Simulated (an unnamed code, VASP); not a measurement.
**InGa2As3: VASP beside the unnamed code**

```xyz
12
Lattice="5.9635 -3.4430 0.0000 5.9635 3.4430 0.0000 0.0000 0.0000 6.5368" Properties=species:S:1:pos:R:3 pbc="T T T"
In    5.9635    1.1477    0.0038
In    5.9635   -1.1477    3.2722
Ga    1.9878    1.1477    0.0038
Ga    3.9757   -2.2954    0.0038
Ga    3.9757    2.2954    3.2722
Ga    1.9878   -1.1477    3.2722
As    1.9878    1.1477    2.4507
As    5.9635    1.1477    2.4507
As    3.9757   -2.2954    2.4507
As    5.9635   -1.1477    5.7191
As    3.9757    2.2954    5.7191
As    1.9878   -1.1477    5.7191
```

Alike in both runs: task single point; functional PBE; k mesh 3 × 3 × 4; occupations gaussian, width 0.1 eV; no spin polarisation.

|  | VASP | unnamed code |
| --- | --- | --- |
| version | VASP 6.6.1 | unnamed code |
| potentials or method | VASP PAW PBE potentials, release 64 (In_d, Ga_d, As) | scalar-relativistic, plane waves, PAW |
| plane-wave cutoff (eV) | 520 | 420 |
| valence electrons in the cell | 108 | 168 |

```tsv
	VASP	unnamed code	unnamed code less VASP
gap on the k mesh at the Fermi level (eV)	0.77	0.77	-0.007
least direct gap on the mesh (eV)	0.77	0.77	-0.007
pressure (GPa)	11.5	11.2	-0.22
traceless stress, the component that is largest in VASP (GPa)	0.15	0.15	-0.004
rms of the force components (eV/Å)	0.766	0.768	+0.0013
```

Atom by atom the forces differ by 0.001 eV/Å (rms over components). VASP's potentials hold 108 valence electrons a cell and the unnamed code's 168, so a difference there can come from the potentials and not from the codes.

Time and hardware:

|  | VASP | unnamed code |
| --- | --- | --- |
| wall time | not given | 15 s |
| run on | 1 core | 4 threads |
| processor | Intel Xeon 6975P-C (Granite Rapids) | Intel Xeon at 2.5 GHz (Skylake/Cascade Lake) |
| launch command | `mpirun -np 1 vasp_std > vasp.out` | `dft run input.yaml --threads 4 --pin off --max-ram 8192MiB --backend cpu --events-out ev --progress --plain --runs-dir out` |

Each time is that of a single run on a shared host, so it is rough. A run may also have computed things that aren't shown. The unnamed code was a development build. These times show the scale of the cost.
